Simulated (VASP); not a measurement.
A run of VASP 6.6.1 is set up as follows.

INCAR

```
SYSTEM = Ti3PbO7
PREC = Accurate
ENCUT = 520
EDIFF = 1E-6
ISMEAR = 0
SIGMA = 0.02
LREAL = Auto
LASPH = .TRUE.
NELM = 80
ALGO = Normal
ISIF = 2
LWAVE = .FALSE.
LCHARG = .FALSE.
GGA = PS
NBANDS = 109
KPAR = 2
```

File KPOINTS:

```
regular mesh
0
G
  4 8 4
  0 0 0
```

POSCAR

```
Ti3PbO7
1.0
    6.3397295199      0.0000000000      0.0243928720
    0.0000000000      3.7463371508      0.0000000000
   -1.4229745790      0.0000000000     10.1543784439
Ti Pb O
6 2 14
Direct
    0.5570416885      0.7500000000      0.9031815604
    0.4429583115      0.2500000000      0.0968184396
    0.6926223570      0.7500000000      0.5591581183
    0.3073776430      0.2500000000      0.4408418817
    0.2589180766      0.7500000000      0.6631293199
    0.7410819234      0.2500000000      0.3368706801
    0.0254647301      0.7500000000      0.1600427179
    0.9745352699      0.2500000000      0.8399572821
    0.4716509321      0.7500000000      0.0803650948
    0.5283490679      0.2500000000      0.9196349052
    0.7371998853      0.7500000000      0.3720495514
    0.2628001147      0.2500000000      0.6279504486
    0.3570533875      0.7500000000      0.4776337734
    0.6429466125      0.2500000000      0.5223662266
    0.8429385011      0.7500000000      0.9510761998
    0.1570614989      0.2500000000      0.0489238002
    0.9612216070      0.7500000000      0.6230840461
    0.0387783930      0.2500000000      0.3769159539
    0.5755015038      0.7500000000      0.7178919449
    0.4244984962      0.2500000000      0.2821080551
    0.2419212490      0.7500000000      0.8354541198
    0.7580787510      0.2500000000      0.1645458802
```

Potentials or basis: VASP PAW PBE potentials, release 64 (Ti_sv, Pb_d, O).

The run is started by

```bash
$ cat potpaw_PBE.64/Ti_sv/POTCAR potpaw_PBE.64/Pb_d/POTCAR potpaw_PBE.64/O/POTCAR > POTCAR
$ mpirun -np 2 vasp_std > vasp.out
```

(1) Estimate the band gap on the k mesh.

(2) Predict the largest force.

(3) Predict the pressure.

Results:

(1) 1.91 eV (least direct gap 2.18 eV).

(2) 0.097 eV/Å.

(3) 16.4 GPa.

Caveat: the cell stands under pressure; the PAW data sets were made with another functional, which shifts forces and pressure a little; spin-orbit coupling is left out, which moves the levels of the heavy elements.

Timing: the PBEsol single point behind this (22 atoms in its input) took 16 min on 2 MPI ranks of Intel Xeon 6975P-C (Granite Rapids). The host was shared, so the time is rough.
